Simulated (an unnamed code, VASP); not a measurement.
**AlCo in VASP and in the unnamed code**

```
CELL_PARAMETERS angstrom
2.90270 0.00000 0.00000
0.00000 2.90270 0.00000
0.00000 0.00000 2.90270
ATOMIC_POSITIONS crystal
Al 0.00000 0.00000 0.00000
Co 0.50000 0.50000 0.50000
```

Alike in both runs: task single point; functional PBE; k mesh 12 × 12 × 12; no spin polarisation.

|  | VASP | unnamed code |
| --- | --- | --- |
| version | VASP 6.6.1 | unnamed code |
| potentials or method | VASP PAW PBE potentials, release 64 (Al, Co), cutoff 600 eV | PAW plane waves |
| occupations | fermi-dirac, width 0.1 eV | fermi-dirac |
| valence electrons in the cell | 12 | 20 |

```csv
,VASP,unnamed code,unnamed code less VASP
pressure (GPa),-8.3,-8.3,+0.03
```

VASP's potentials hold 12 valence electrons a cell and the unnamed code's 20, so a difference there can come from the potentials and not from the codes.
